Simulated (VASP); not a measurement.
# Mg9O8 (a cell with a defect) in VASP: further runs, part 2 of 2

VASP 6.6.1. Earlier steps stand in the parts before.

## Step 3: Single point, PBE+D3(BJ)

Contents of INCAR:

```
PREC = Accurate ; ENCUT = 520
EDIFF = 1E-6 ; ISMEAR = -1
SIGMA = 0.05 ; LREAL = False
LASPH = True ; NELM = 120
ALGO = Normal ; ISIF = 2
LWAVE = False ; LCHARG = True
GGA = PE ; IVDW = 12
LELF = True ; LVHAR = True
NBANDS = 47 ; GGA_COMPAT = False
```

Contents of KPOINTS:

```
regular mesh
0
Gamma
  2 2 2
```

Contents of POSCAR:

```
Mg9O8
1.0
    0.0000000000      4.1988000000      4.1988000000
    4.1988000000      0.0000000000      4.1988000000
    4.1988000000      4.1988000000      0.0000000000
Mg O
9 8
Direct
   -0.0021173907      0.0042198962     -0.0009246690
   -0.0041012908      0.0047729113      0.4981726922
   -0.0042902734      0.5031728113      0.0000547776
    0.0732297323      0.4777712680      0.4725459655
    0.4911304420      0.0043435029     -0.0000994332
    0.4790293655      0.0600887158      0.4768799419
    0.4795397495      0.4822298038      0.0543789892
    0.4750527532      0.4783739402      0.4749115223
    0.6367414499      0.6177922264      0.6115349624
    0.2410310089      0.2452107745      0.2399785653
    0.2395127179      0.2444943793      0.7711415166
    0.2396527579      0.7760519672      0.2393395732
    0.2485979327      0.7545501096      0.7496094122
    0.7686508050      0.2451488521      0.2400974088
    0.7439289797      0.2361684291      0.7650364390
    0.7444710393      0.7702879394      0.2302069639
    0.7406235115      0.7581706678      0.7530542060
```

Potentials or basis: VASP PAW PBE potentials, release 64 (Mg, O).

Started as:

```sh
$ cat potpaw_PBE.64/Mg/POTCAR potpaw_PBE.64/O/POTCAR > POTCAR
$ mpirun -np 1 vasp_std > vasp.out
```

OUTCAR:

```text
PREC = Accurate
   ENCUT = 520
   EDIFF = 1E-6
   ISMEAR = -1
   LREAL = False
   LASPH = True
   NELM = 120
   ISIF = 2
   GGA = PE
   IVDW = 12
 IVDW          = 12

 ion  position               nearest neighbor table
   1  0.998  0.004  0.999-  14 2.02  11 2.02  12 2.03  16 2.05  15 2.05  13 2.10   5 2.93   3 2.96
                             2 2.96   7 2.97   6 2.97   2 2.98   3 2.98   4 2.99   6 2.99   4 2.99
   2  0.996  0.005  0.498-  14 2.04  10 2.04  12 2.05  15 2.09  17 2.11  13 2.12   5 2.95   3 2.96
                             1 2.96   8 2.97   1 2.98   3 2.98   6 2.98   6 2.98   4 2.99   5 2.99
   3  0.996  0.503  0.000-  14 2.04  10 2.04  11 2.05  16 2.09  17 2.11  13 2.12   5 2.95   2 2.96
                             1 2.96   8 2.98   7 2.98   1 2.98   2 2.98   7 2.98   4 2.98   5 2.99
[... 621 lines left out ...]
  external pressure =      389.07 kB  Pullay stress =        0.00 kB

 VOLUME and BASIS-vectors are now :
 -----------------------------------------------------------------------------
  energy-cutoff  :      520.00
  volume of cell :      148.05
      direct lattice vectors                 reciprocal lattice vectors
     0.000000000  4.198800000  4.198800000    -0.119081642  0.119081642  0.119081642
     4.198800000  0.000000000  4.198800000     0.119081642 -0.119081642  0.119081642
     4.198800000  4.198800000  0.000000000     0.119081642  0.119081642 -0.119081642

 POSITION                                       TOTAL-FORCE (eV/Angst)
 -----------------------------------------------------------------------------------
      4.21264      8.38483      4.20763         0.000579     -0.001759      0.000126
      2.11177      6.27331      4.20162         0.002913     -0.014769      0.010313
      2.11295      4.18102      6.29351        -0.002100      0.006913     -0.008919
      3.99019      2.29160      2.31354        -0.011482     -0.003747      0.001656
      4.21662      6.26054      2.08040         0.012503     -0.016855      0.005108
      2.25462      4.01367      2.26365        -0.001539     -0.013219      0.004659
[... 9 lines left out ...]
      4.20088      4.09248      6.36017        -0.025169     -0.036697      0.030284
      6.34533      6.27165      6.29314         0.018057      0.017613      0.010581
 -----------------------------------------------------------------------------------
    total drift:                                0.000285     -0.000515      0.000090

  FREE ENERGIE OF THE ION-ELECTRON SYSTEM (eV)
  ---------------------------------------------------
  free  energy   TOTEN  =       -87.1129998187 eV

  energy  without entropy=      -87.0840133173  energy(sigma->0) =      -87.09850657
```

OSZICAR:

```text
N       E                     dE             d eps       ncg     rms          rms(c)
DAV:   1     0.361185163496E+03    0.36119E+03   -0.33227E+04   768   0.129E+03
DAV:   2    -0.706215024942E+02   -0.43181E+03   -0.41916E+03   936   0.283E+02
DAV:   3    -0.950667125041E+02   -0.24445E+02   -0.24260E+02   936   0.684E+01
DAV:   4    -0.952623253229E+02   -0.19561E+00   -0.19525E+00   920   0.667E+00
DAV:   5    -0.952636641497E+02   -0.13388E-02   -0.13387E-02   879   0.532E-01    0.214E+01
DAV:   6    -0.816866340309E+02    0.13577E+02   -0.52632E+01   907   0.331E+01    0.602E+00
DAV:   7    -0.815356116861E+02    0.15102E+00   -0.12972E+00   829   0.534E+00    0.382E+00
DAV:   8    -0.814111516764E+02    0.12446E+00   -0.33728E-01   912   0.375E+00    0.820E-01
DAV:   9    -0.813972534545E+02    0.13898E-01   -0.43454E-02   952   0.126E+00    0.271E-01
DAV:  10    -0.813979353632E+02   -0.68191E-03   -0.13844E-02   864   0.573E-01    0.129E-01
DAV:  11    -0.813979091747E+02    0.26189E-04   -0.10791E-03   994   0.240E-01    0.708E-02
DAV:  12    -0.813980080413E+02   -0.98867E-04   -0.34963E-04   889   0.917E-02    0.396E-02
DAV:  13    -0.813980004816E+02    0.75597E-05   -0.86888E-05   960   0.657E-02    0.103E-02
DAV:  14    -0.813980020376E+02   -0.15560E-05   -0.21773E-05   881   0.235E-02    0.561E-03
DAV:  15    -0.813980021185E+02   -0.80928E-07   -0.12318E-06   516   0.680E-03
   1 F= -.87113000E+02 E0= -.87098507E+02  d E =-.289865E-01
```

stdout:

```text
POSCAR found type information on POSCAR MgO
 POSCAR found :  2 types and      17 ions
 scaLAPACK will be used
 -----------------------------------------------------------------------------
|                                                                             |
|                                                                             |
|     You have a (more or less) 'large supercell' and for larger cells it     |
|     might be more efficient to use real-space projection operators.         |
|     Therefore, try LREAL= Auto in the INCAR file.                           |
|     Mind: For very accurate calculation, you might also keep the            |
|     reciprocal projection scheme (i.e. LREAL=.FALSE.).                      |
|                                                                             |
 -----------------------------------------------------------------------------

 LDA part: xc-table for (Slater+PW92), standard interpolation
 POSCAR, INCAR and KPOINTS ok, starting setup
 FFT: planning ... GRIDC
 FFT: planning ... GRID_SOFT
 FFT: planning ... GRID
 WAVECAR not read
 entering main loop
```

Wall time 89 s (1 thread of Intel Xeon 8481C, shared host); peak memory 0.33 GiB.

Results:

```yaml
Free_energy: -87.1130 eV
Pressure: 38.9 GPa
Largest_force: 0.054 eV/Å
Band_gap_on_the_k_mesh: zero (bands 33 and 34 overlap by 0.46 eV)
Dispersion_energy_per_atom: -0.336 eV
```

Forces on the atoms (eV/Å):
```
Mg   0.001 -0.002  0.000
Mg   0.003 -0.015  0.010
Mg  -0.002  0.007 -0.009
Mg  -0.011 -0.004  0.002
Mg   0.013 -0.017  0.005
Mg  -0.002 -0.013  0.005
Mg   0.011  0.010 -0.019
Mg   0.012 -0.016  0.015
Mg  -0.001  0.022  0.007
O    0.005  0.013  0.012
O   -0.012  0.006  0.010
O   -0.014  0.036 -0.004
O    0.022 -0.024 -0.023
O    0.010 -0.007 -0.011
O   -0.027  0.023 -0.040
O   -0.025 -0.037  0.030
O    0.018  0.018  0.011
```

Caveat: the k points lie up to 0.65 Å⁻¹ apart.
